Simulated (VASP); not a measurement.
Here is a VASP 6.6.1 calculation.

Contents of POSCAR:

```
AgBr
1.0
    2.8925452821      2.8925452821      0.0000000000
   -2.8925452821      2.8925452821      0.0000000000
    0.0000000000      2.8925452821      2.8925452821
Ag Br
1 1
Direct
    0.0000000000      0.0000000000      0.0000000000
    0.5000000000      0.5000000000      0.0000000000
```

INCAR.step1

```
SYSTEM = AgBr
  PREC = Accurate
  ENCUT = 550
  ISMEAR = 0
  SIGMA = 0.01
  LREAL = .FALSE.
  LASPH = .TRUE.
  NELM = 120
  GGA = PE
  ALGO = Normal
  EDIFF = 1E-5
  LWAVE = .TRUE.
  LCHARG = .FALSE.
  GGA_COMPAT = .FALSE.
  IBRION = 2
  ISIF = 3
  EDIFFG = -0.005
  NELMIN = 4
  NSW = 100
```

File INCAR.step2:

```
SYSTEM = AgBr
  PREC = Accurate
  ENCUT = 550
  EDIFF = 1E-7
  ISMEAR = 0
  SIGMA = 0.01
  LREAL = .FALSE.
  LASPH = .TRUE.
  NELM = 120
  ALGO = Normal
  ISIF = 3
  LWAVE = .FALSE.
  LCHARG = .FALSE.
  METAGGA = R2SCAN
  LMIXTAU = .TRUE.
  IBRION = 2
  NSW = 100
  EDIFFG = -0.002
  PSTRESS = -20.0
  ISTART = 1
  GGA_COMPAT = .FALSE.
  NELMIN = 4
```

File KPOINTS:

```
Automatic mesh
0
G
  8 8 8
  0 0 0
```

Potentials or basis: VASP PAW PBE potentials, release 64 (Ag, Br).

Command:

```sh
$ cat potpaw_PBE.64/Ag/POTCAR potpaw_PBE.64/Br/POTCAR > POTCAR
$ cp INCAR.step1 INCAR
$ mpirun -np 1 vasp_std > vasp.out
$ cp INCAR.step2 INCAR
$ mpirun -np 1 vasp_std > vasp.out
```

Question: Predict the relaxed volume.

Answer: 25.41 Å³/atom.

Question: Predict the band gap on the k mesh.

Answer: 1.25 eV (least direct gap 3.02 eV).

Final structure:
```yaml
crystal:
  lattice:
    - [2.93972, 2.93972, 0.00000]
    - [-2.93972, 2.93972, 0.00000]
    - [0.00000, 2.93972, 2.93972]
  atoms:
    - { symbol: Ag, position: [0.00000, 0.00000, 0.00000] }
    - { symbol: Br, position: [0.50000, 0.50000, 0.00000] }
```

Caveat: the cell is relaxed towards a set pressure, so the run minimises the enthalpy, not the energy; the PAW data sets were made with another functional, which shifts forces and pressure a little. A k mesh can miss the band edges.

The r2SCAN cell relaxation behind this (2 atoms in its input) took 9.9 min (wall time) on one MPI rank of Intel Xeon Platinum 8375C (Ice Lake). The host was shared with other jobs, which can slow a run.
